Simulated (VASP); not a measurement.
Set up this calculation in VASP 6.6.1, as the native input.

| Quantity | Value |
| --- | --- |
| Task | single point |
| Functional | PBE |
| Dispersion | D3(BJ) |
| Potentials or basis | VASP PAW PBE potentials, release 64 (H) |
| Cutoff | 400 eV |
| k mesh | 1 × 1 × 1 |
| Occupations | gaussian, width 0.02 eV |
| Spin | no spin polarisation |
| Dipole correction | no |
| Further INCAR settings | ALGO = Normal; EDIFF = 1e-06; NBANDS = 8; NELMDL = -8 |

The structure of H2 lies in POSCAR:

```
H
1.0
   10.0000000000      0.0000000000      0.0000000000
    0.0000000000     10.0000000000      0.0000000000
    0.0000000000      0.0000000000     10.0000000000
H
2
Direct
    0.5000000000      0.5000000000      0.4630000000
    0.5000000000      0.5000000000      0.5370000000
```

One way to write it, as run:

INCAR

```
PREC = Accurate
ENCUT = 400
EDIFF = 1E-6
ISMEAR = 0
SIGMA = 0.02
LREAL = F
LASPH = T
NELM = 120
ALGO = Normal
ISIF = 2
LWAVE = F
LCHARG = T
GGA = PE
IVDW = 12
LELF = T
LVHAR = T
NBANDS = 8
GGA_COMPAT = F
NELMDL = -8
```

KPOINTS

```
Automatic mesh
0
Gamma
  1 1 1
```

Potentials or basis: VASP PAW PBE potentials, release 64 (H).

Run with:

```sh
$ cat potpaw_PBE.64/H/POTCAR > POTCAR
$ mpirun -np 1 vasp_gam > vasp.out
```

Results of the run:

| Property | Result |
| --- | --- |
| Largest force | 0.373 eV/Å |
| Gap between the frontier levels | 10.18 eV |
| Dispersion energy per atom | -0.001 eV |

It took 100 s on 1 thread of Intel Xeon 8259CL (shared host), peak memory 0.62 GiB.
